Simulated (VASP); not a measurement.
# C in VASP: notebook

Runs on C. Level: PBEsol+D3(BJ). Tasks: single point.

All numbers are computed with VASP 6.6.1; they aren't measurements. Logs are shortened: lines on timing, memory, paths and dates and some standing lists are left out, and cuts for length are marked.

### 1 The cell of the first run

It takes space group Cmmm (No. 65, orthorhombic). Conventional cell: a = 2.458 Å, b = 4.257 Å, c = 3.529 Å, α = 90.00°, β = 90.00°, γ = 90.00°. Within 1.9 Å of C (site symmetry m2m) lie 3 C at 1.39 to 1.48 Å.

### 2 Single point, PBEsol+D3(BJ) (atoms displaced along a vibrational mode)

The input, INCAR:

```
SYSTEM = C
PREC = Accurate
ENCUT = 600
EDIFF = 1E-6
ISMEAR = 0
SIGMA = 0.15
LREAL = .FALSE.
LASPH = .TRUE.
NELM = 120
ALGO = Normal
ISIF = 2
LWAVE = .FALSE.
LCHARG = .TRUE.
GGA = PS
IVDW = 12
LELF = .TRUE.
LVHAR = .TRUE.
NBANDS = 16
GGA_COMPAT = .FALSE.
```

The input, KPOINTS:

```
Automatic mesh
0
G
  18 12 10
  0 0 0
```

The input, POSCAR:

```
C
1.0
   -2.4576582504      0.0000000000      0.0000000000
    0.0000000000      0.0000000000     -3.5294825081
    0.0000000000     -4.2567889574      0.0000000000
C
4
Direct
    0.5000000000      0.0000000000      0.1737142324
    0.0000000000      0.0000000000      0.6737142324
    0.0000000000      0.0000000000      0.3262857676
    0.5000000000      0.0000000000      0.8262857676
```

Potentials or basis: VASP PAW PBE potentials, release 64 (C).

On the command line:

```sh
$ cat potpaw_PBE.64/C/POTCAR > POTCAR
$ mpirun -np 1 vasp_std > vasp.out
```

OUTCAR:

```text
SYSTEM = C
   PREC = Accurate
   ENCUT = 600
   EDIFF = 1E-6
   ISMEAR = 0
   LREAL = .FALSE.
   LASPH = .TRUE.
   NELM = 120
   ISIF = 2
   GGA = PS
   IVDW = 12
 IVDW          = 12

 ion  position               nearest neighbor table
   1  0.500  0.000  0.174-   3 1.39   3 1.39   4 1.48
   2  0.000  0.000  0.674-   4 1.39   4 1.39   3 1.48
   3  0.000  0.000  0.326-   1 1.39   1 1.39   2 1.48
   4  0.500  0.000  0.826-   2 1.39   2 1.39   1 1.48

  LATTYP: Found a simple orthorhombic cell.
 ALAT       =     2.4576582504
 B/A-ratio  =     1.4361160701
 C/A-ratio  =     1.7320508076

  Lattice vectors:

 A1 = (  -2.4576582504,   0.0000000000,   0.0000000000)
 A2 = (   0.0000000000,   0.0000000000,  -3.5294825081)
 A3 = (   0.0000000000,  -4.2567889574,   0.0000000000)

Analysis of symmetry for initial positions (statically):
=====================================================================
 Subroutine PRICEL returns following result:

  LATTYP: Found a hexagonal cell.
 ALAT       =     2.4576582504
 C/A-ratio  =     1.4361160700

  Lattice vectors:

 A1 = (  -1.2288291252,  -2.1283944787,   0.0000000000)
 A2 = (  -1.2288291252,   2.1283944787,   0.0000000000)
 A3 = (   0.0000000000,   0.0000000000,  -3.5294825081)

   2 primitive cells build up your supercell.

 Routine SETGRP: Setting up the symmetry group for a
 simple orthorhombic supercell.

 Subroutine GETGRP returns: Found  8 space group operations
 (whereof  8 operations were pure point group operations)
 out of a pool of  8 trial point group operations.

The static configuration has the point symmetry D_2h.

Analysis of symmetry for dynamics (positions and initial velocities):
=====================================================================
 Subroutine PRICEL returns following result:

  LATTYP: Found a hexagonal cell.
 ALAT       =     2.4576582504
 C/A-ratio  =     1.4361160700

  Lattice vectors:

 A1 = (  -1.2288291252,  -2.1283944787,   0.0000000000)
 A2 = (  -1.2288291252,   2.1283944787,   0.0000000000)
 A3 = (   0.0000000000,   0.0000000000,  -3.5294825081)

   2 primitive cells build up your supercell.

 Routine SETGRP: Setting up the symmetry group for a
 simple orthorhombic supercell.

 Subroutine GETGRP returns: Found  8 space group operations
 (whereof  8 operations were pure point group operations)
 out of a pool of  8 trial point group operations.

The dynamic configuration has the point symmetry D_2h.

 Subroutine INISYM returns: Found  8 space group operations
 (whereof  8 operations are pure point group operations),
 and found     2 'primitive' translations

----------------------------------------------------------------------------------------

                                     Primitive cell

  volume of cell :      18.4623

  direct lattice vectors                    reciprocal lattice vectors
    -1.228829125 -2.128394479  0.000000000    -0.406891397 -0.234918858  0.000000000
    -1.228829125  2.128394479  0.000000000    -0.406891397  0.234918858  0.000000000
     0.000000000  0.000000000 -3.529482508     0.000000000  0.000000000 -0.283327654

  length of vectors
     2.457658250  2.457658250  3.529482508     0.469837716  0.469837716  0.283327654

  position of ions in fractional coordinates (direct lattice)
     0.673714232  0.326285768  0.000000000
     0.326285768  0.673714232  0.000000000

  ion indices of the primitive-cell ions
   primitive index   ion index
                 1           1
                 2           4

----------------------------------------------------------------------------------------

 KPOINTS: Automatic mesh

Automatic generation of k-mesh.
 Grid dimensions read from file:
 generate k-points for:   18   12   10

 Generating k-lattice:

  Cartesian coordinates                     Fractional coordinates (reciprocal lattice)
    -0.022605078  0.000000000  0.000000000     0.055555556  0.000000000  0.000000000
     0.000000000  0.000000000 -0.023610638     0.000000000  0.083333333  0.000000000
     0.000000000 -0.023491886  0.000000000     0.000000000  0.000000000  0.100000000

  Length of vectors
     0.022605078  0.023610638  0.023491886

  Shift w.r.t. Gamma in fractional coordinates (k-lattice)
     0.000000000  0.000000000  0.000000000

 Subroutine IBZKPT returns following result:
 ===========================================

 Found    420 irreducible k-points:

 Following reciprocal coordinates:
            Coordinates               Weight
  0.000000  0.000000  0.000000      1.000000
  0.055556  0.000000  0.000000      2.000000
  0.111111  0.000000  0.000000      2.000000
  0.166667  0.000000  0.000000      2.000000
  0.222222  0.000000  0.000000      2.000000
  0.277778  0.000000  0.000000      2.000000
[... 16 lines left out ...]
  0.111111  0.166667  0.000000      4.000000
  0.166667  0.166667  0.000000      4.000000
 [... further k-points ...]
   k-points           NKPTS =    420   k-points in BZ     NKDIM =    420   number of bands    NBANDS=     16
   number of dos      NEDOS =    301   number of ions     NIONS =      4
   total plane-waves  NPLWV =  20160
   dimension x,y,z NGX =    20 NGY =   28 NGZ =   36
   dimension x,y,z NGXF=    40 NGYF=   56 NGZF=   72
   ions per type =               4
   NGX,Y,Z   is equivalent  to a cutoff of  13.53, 13.19, 14.06 a.u.
   NGXF,Y,Z  is equivalent  to a cutoff of  27.06, 26.38, 28.12 a.u.
 SYSTEM =  C
   PREC   = accura    normal or accurate (medium, high low for compatibility)
   ISTART =      0    job   : 0-new  1-cont  2-samecut
   ICHARG =      2    charge: 1-file 2-atom 10-const
   ISPIN  =      1    spin polarized calculation?
   LNONCOLLINEAR =      F non collinear calculations
   LSORBIT =      F    spin-orbit coupling
   LASPH  =      T    aspherical Exc in radial PAW
   ENCUT  =  600.0 eV  44.10 Ry    6.64 a.u.   4.91  7.05  8.50*2*pi/ulx,y,z
   NELM   =    120;   NELMIN=  2; NELMDL= -5     # of ELM steps
   EDIFF  = 0.1E-05   stopping-criterion for ELM
   LREAL  =      F    real-space projection
   EDIFFG = 0.1E-04   stopping-criterion for IOM
   NSW    =      0    number of steps for IOM
   IBRION =     -1    ionic relax: 0-MD 1-quasi-New 2-CG
   NFREE  =      0    steps in history (QN), initial steepest desc. (CG)
   ISIF   =      2    stress and relaxation
   ISYM   =      2    0-nonsym 1-usesym 2-fastsym
   POTIM  = 0.5000    time-step for ionic-motion
   TEBEG  =    0.0;   TEEND  =   0.0 temperature during run
   PSTRESS=    0.0 pullay stress
   NELECT =      16.0000    total number of electrons
   NUPDOWN=      -1.0000    fix difference up-down
   EMIN   =  10.00;   EMAX   =-10.00  energy-range for DOS
   EFERMI =   0.00;   METHOD = LEGACY
   ISMEAR =     0;   SIGMA  =   0.15  broadening in eV -4-tet -1-fermi 0-gaus
   EFERMI_NEDOS =   21; number of points for ismear=-14 and -15
   IALGO  =     38    algorithm
   IMIX   =      4    mixing-type and parameters
     AMIX     =   0.40;   BMIX     =  1.00
     AMIX_MAG =   1.60;   BMIX_MAG =  1.00
  volume/ion in A,a.u.               =       9.23        62.29
  Fermi-wavevector in a.u.,A,eV,Ry     =   1.238825  2.341040 20.880688  1.534687
  Thomas-Fermi vector in A             =   2.373334
   LORBIT       =      0    0 simple, 1 ext, 2 COOP (PROOUT), +10 PAW based schemes
   GGA     = PS    functional components
   LHFCALC =     F    Hartree Fock is set to
   AEXX    =    0.0000 exact exchange contribution
   IVDW    =    12    specifies the selected vdW correction
   LEPSILON=     F    determine dielectric tensor
   LRPA    =     F    only Hartree local field effects (RPA)
 non-spin polarized calculation
 Gauss-broadening in eV      SIGMA  =   0.15
  energy-cutoff  :      600.00
  volume of cell :       36.92
 maximum number of plane-waves:      1256
 NGX is ok and might be reduce to    20

 number of electron      16.0000003 magnetization

 Free energy of the ion-electron system (eV)
  ---------------------------------------------------
  ext. energy  EPLUGINS =         0.00000000
  ---------------------------------------------------
  free energy    TOTEN  =       -38.36852307 eV

  energy without entropy =      -38.36751687  energy(sigma->0) =      -38.36801997

 E-fermi :   4.2288     XC(G=0): -10.1907

 val. band max:        4.1769249087   @ k =   0.3333   0.4167   0.0000
 cond. band min:       4.2442745836   @ k =   0.3889   0.5000   0.0000
 fundamental gap:      0.0673496749
 Fermi energy:         4.2287738958

 k-point     1 :       0.0000    0.0000    0.0000
  band No.  band energies     occupation
      1     -15.4208      2.00000
      2     -10.2789      2.00000
      3      -8.6373      2.00000
      4      -2.6716      2.00000
      5      -2.6246      2.00000
      6       0.3486      2.00000
[... 8 lines left out ...]
     15      15.4475      0.00000
     16      15.9904      0.00000

 k-point     2 :       0.0556    0.0000    0.0000
  band No.  band energies     occupation
      1     -15.3660      2.00000
      2     -10.2337      2.00000
      3      -8.5863      2.00000
      4      -2.8594      2.00000
      5      -2.6060      2.00000
      6       0.1461      2.00000
[... 8 lines left out ...]
     15      15.5051      0.00000
     16      15.7879      0.00000

 k-point     3 :       0.1111    0.0000    0.0000
  band No.  band energies     occupation
      1     -15.2015      2.00000
      2     -10.0986      2.00000
      3      -8.4358      2.00000
      4      -3.5006      2.00000
      5      -2.4093      2.00000
      6      -0.4086      2.00000
[... 8 lines left out ...]
     15      15.2096      0.00000
     16      15.6754      0.00000
[... 362 lines left out ...]
 k-point    23 :       0.1111    0.1667    0.0000
  band No.  band energies     occupation
      1     -15.1524      2.00000
      2     -10.0631      2.00000
      3      -8.4046      2.00000
      4      -3.4890      2.00000
      5      -2.8498      2.00000
      6      -0.4018      2.00000
[... 8 lines left out ...]
     15      15.9301      0.00000
     16      16.0596      0.00000

 k-point    24 :       0.1667    0.1667    0.0000
  band No.  band energies     occupation
      1     -14.8798      2.00000
      2      -9.8387      2.00000
      3      -8.1621      2.00000
      4      -4.3928      2.00000
      5      -2.5194      2.00000
      6      -1.1923      2.00000
[... 8 lines left out ...]
     15      15.7408      0.00000
     16      16.2297      0.00000

 [... further k-points ...]

------------------------ aborting loop because EDIFF is reached ----------------------------------------

 Edisp (eV)   -0.41857

 E8    (eV) :    -0.2033

  FORCE on cell =-STRESS in cart. coord.  units (eV):
  Direction    XX          YY          ZZ          XY          YZ          ZX
  --------------------------------------------------------------------------------------
  -------------------------------------------------------------------------------------
  Total       2.13115    -0.83303    -0.07285     0.00000     0.00000     0.00000
  in kB      92.47213   -36.14570    -3.16104     0.00000     0.00000     0.00000
  external pressure =       17.72 kB  Pullay stress =        0.00 kB

 VOLUME and BASIS-vectors are now :
 -----------------------------------------------------------------------------
  energy-cutoff  :      600.00
  volume of cell :       36.92
      direct lattice vectors                 reciprocal lattice vectors
    -2.457658250  0.000000000  0.000000000    -0.406891397  0.000000000  0.000000000
     0.000000000  0.000000000 -3.529482508     0.000000000  0.000000000 -0.283327654
     0.000000000 -4.256788957  0.000000000     0.000000000 -0.234918858  0.000000000

 POSITION                                       TOTAL-FORCE (eV/Angst)
 -----------------------------------------------------------------------------------
     -1.22883     -0.73946      0.00000        -0.000000      3.079011      0.000000
      0.00000     -2.86786      0.00000         0.000000      3.079011     -0.000000
      0.00000     -1.38893      0.00000        -0.000000     -3.079011      0.000000
     -1.22883     -3.51732      0.00000        -0.000000     -3.079011     -0.000000
 -----------------------------------------------------------------------------------
    total drift:                               -0.000000     -0.000000     -0.000000

  FREE ENERGIE OF THE ION-ELECTRON SYSTEM (eV)
  ---------------------------------------------------
  free  energy   TOTEN  =       -38.7870936329 eV

  energy  without entropy=      -38.7860874330  energy(sigma->0) =      -38.78659053
```

Wall time 5.4 min (1 thread of AMD EPYC 9755, shared host); peak memory 0.29 GiB.

Results:

- Free energy: -38.7871 eV
- Pressure: 1.8 GPa
- Largest force: 3.079 eV/Å
- Band gap on the k mesh: zero (bands 8 and 9 overlap by 0.24 eV)
- Dispersion energy per atom: -0.105 eV

Forces in eV/Å, atoms in the order of the input:
```
C    0.000  3.079  0.000
C    0.000  3.079  0.000
C    0.000 -3.079  0.000
C    0.000 -3.079  0.000
```

Levels at points of the mesh, in eV from the Fermi level:
```csv
k point,band 4,band 5,band 6,band 7,band 8,band 9,band 10,band 11,band 12,band 13
"(0.00, 0.00, 0.00)",-6.90,-6.85,-3.88,-2.25,-2.05,3.16,3.67,7.16,7.17,9.53
"(0.50, 0.00, 0.00)",-10.92,-8.57,-8.57,-1.96,-1.96,2.96,2.96,9.12,9.12,11.54
"(0.00, 0.50, 0.00)",-8.45,-6.82,-3.86,-3.29,-2.02,1.62,7.22,7.44,9.19,9.61
"(0.50, 0.50, 0.00)",-10.82,-8.48,-8.48,-3.22,-3.22,2.09,2.09,10.47,10.47,12.20
"(0.00, 0.00, 0.50)",-6.99,-5.60,-5.60,-5.26,-5.26,5.50,5.50,7.70,7.70,8.01
"(0.50, 0.00, 0.50)",-13.58,-6.17,-6.17,-1.60,-1.60,2.04,2.04,7.27,7.27,10.87
"(0.00, 0.50, 0.50)",-6.92,-6.70,-6.70,-5.58,-5.58,7.17,7.17,7.83,7.83,10.67
"(0.50, 0.50, 0.50)",-13.46,-6.13,-6.13,-2.71,-2.71,0.68,0.68,7.54,7.54,13.09
```

Caveat: the cell differs from its parent crystal (atoms displaced along a vibrational mode); the stress differs along the axes, from -4 to 9 GPa; the PAW data sets were made with another functional, which shifts forces and pressure a little.

(Part 1 of 2 ends here.)

The gap in the log of VASP goes by the Fermi energy; the results here count the filled bands.